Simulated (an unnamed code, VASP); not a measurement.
## ZrC: VASP beside the unnamed code

```
Zr C
1.0
     0.00000    2.32106    2.32106
     2.32106    0.00000    2.32106
     2.32106    2.32106    0.00000
Zr C
1 1
Direct
  0.50000 0.50000 0.50000
  0.00000 0.00000 0.00000
```

Alike in both runs: functional LDA; k mesh 8 × 8 × 8; occupations gaussian, width 0.1 eV; no spin polarisation.

The unnamed code relaxed the structure, and its values are those at the end. VASP's run is a single point on that final structure, the one shown.

|  | VASP | unnamed code |
| --- | --- | --- |
| version | VASP 6.6.1 | unnamed code |
| potentials or method | VASP PAW LDA potentials, release 64 (Zr_sv, C), cutoff 600 eV | scalar-relativistic, plane waves, PAW |
| valence electrons in the cell | 16 | 16 |

```tsv
	VASP	unnamed code	unnamed code less VASP
gap on the k mesh at the Fermi level (eV)	none	none	-
pressure (GPa)	0.4	0.0	-0.45
```

LDA's correlation is that of Perdew and Zunger in VASP and of Perdew and Wang (1992) in the unnamed code. A gap of «none» marks a metal or a gap that the smearing closes.

Time and hardware:

|  | VASP | unnamed code |
| --- | --- | --- |
| wall time | not given | 1.9 s |
| run on | 1 core | 2 threads |
| processor | Intel Xeon Platinum 8375C (Ice Lake) | Intel Xeon 6975P-C (Granite Rapids) |
| launch command | `mpirun -np 1 vasp_std > vasp.out` | `dft run input.yaml --threads 2 --pin off --max-ram 5120MiB --backend cpu --events-out ev --progress --plain --runs-dir out` |

Each time is that of a single run on a host shared with other jobs, which can slow it. The unnamed code's time covers its whole relaxation, of 6 steps. The unnamed code was a development build.
